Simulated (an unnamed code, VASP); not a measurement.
**One calculation of FeSi, two programs**

```xyz
8
Lattice="4.4920 0.0000 0.0000 0.0000 4.4920 0.0000 0.0000 0.0000 4.4920" Properties=species:S:1:pos:R:3 pbc="T T T"
Fe    0.6109    0.6109    0.6109
Fe    1.6351    3.8811    2.8569
Fe    2.8569    1.6351    3.8811
Fe    3.8811    2.8569    1.6351
Si    3.7765    3.7765    3.7765
Si    2.9615    0.7155    1.5305
Si    1.5305    2.9615    0.7155
Si    0.7155    1.5305    2.9615
```

Alike in both runs: task relaxation of the atoms; functional PBE; k mesh 8 × 8 × 8; occupations gaussian, width 0.01 eV; no spin polarisation.

```csv
,VASP,unnamed code
version,VASP 6.6.1,unnamed code
potentials or method,"VASP PAW PBE potentials, release 64 (Fe, Si)","scalar-relativistic, plane waves, PAW"
plane-wave cutoff (eV),520,420
valence electrons in the cell,48,80
```

|  | VASP | unnamed code | unnamed code less VASP |
| --- | --- | --- | --- |
| gap on the k mesh at the Fermi level, each at its own relaxed structure (eV) | 0.16 | 0.17 | +0.010 |

VASP's potentials hold 48 valence electrons a cell and the unnamed code's 80, so a difference there can come from the potentials and not from the codes. The unnamed code's warnings: stress scf threshold loose.

Cost of the runs:

- unnamed code: 41 s of wall time on 2 threads of an Arm Neoverse V2, started by `dft run input.yaml --threads 2 --pin off --max-ram 5120MiB --backend cpu --events-out ev --progress --plain --runs-dir out`.

Each time is that of a single run on a host shared with other jobs, which can slow it. The unnamed code's time covers its whole relaxation, of 4 steps. The unnamed code was a development build. These times show the scale of the cost.
